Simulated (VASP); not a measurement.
SbSe5: single point with PBE

SbSe5:

```
Sb Se
1.0
     5.33318    0.00000    0.00000
     0.00000    5.33318    0.00000
     0.00000    0.00000    7.41191
Sb Se
1 5
Direct
  0.50000 0.50000 0.50000
  0.00000 0.00000 0.00000
  0.00000 0.00000 0.66853
  0.00000 0.00000 0.33147
  0.50000 0.50000 0.83357
  0.50000 0.50000 0.16643
```

The cell was generated, and may not be a known phase.

```
Program             : VASP 6.6.1
Task                : single point
Functional          : PBE
Potentials or basis : VASP PAW PBE potentials, release 64 (Sb, Se)
Cutoff              : 500 eV
k mesh              : 4 × 4 × 2
Occupations         : gaussian, width 0.2 eV
Spin                : no spin polarisation
```

```json
{
  "Pressure": "0.1 GPa",
  "Largest force": "0.013 eV/Å",
  "Band gap on the k mesh": "zero (an odd number of electrons rules out a gap without spin polarisation)"
}
```

Forces in eV/Å, atoms in the order of the input:
```
Sb   0.000  0.000  0.000
Se   0.000  0.000  0.000
Se   0.000  0.000  0.011
Se   0.000  0.000 -0.011
Se   0.000  0.000  0.013
Se   0.000  0.000 -0.013
```

Levels at points of the mesh, in eV from the Fermi level:
```csv
k point,band 14,band 15,band 16,band 17,band 18,band 19,band 20,band 21
"(0.00, 0.00, 0.00)",-1.50,-1.31,-1.31,-0.96,-0.96,0.23,0.23,1.20
"(0.50, 0.00, 0.00)",-1.56,-0.80,-0.77,-0.70,-0.65,-0.62,-0.49,0.17
"(0.50, 0.50, 0.00)",-1.59,-1.58,-1.54,-1.14,-1.14,0.42,0.42,1.34
"(0.00, 0.00, 0.50)",-1.08,-0.79,-0.79,0.54,0.54,1.62,1.62,2.56
"(0.50, 0.00, 0.50)",-2.02,-1.99,-1.70,0.51,0.59,1.37,1.61,2.59
"(0.50, 0.50, 0.50)",-0.82,-0.53,-0.53,0.35,0.35,1.34,1.34,2.60
```

Wall time 47 s on 1 thread of Intel Xeon 8481C, on a shared host, peak memory 0.3 GiB.

Caveat: the k points lie up to 0.42 Å⁻¹ apart, too coarse for converged energies and pressures of a metal; spin-orbit coupling is left out, which moves the levels of the heavy elements; an odd number of electrons without spin polarisation forces a metal; a magnetic or distorted state may lie lower.
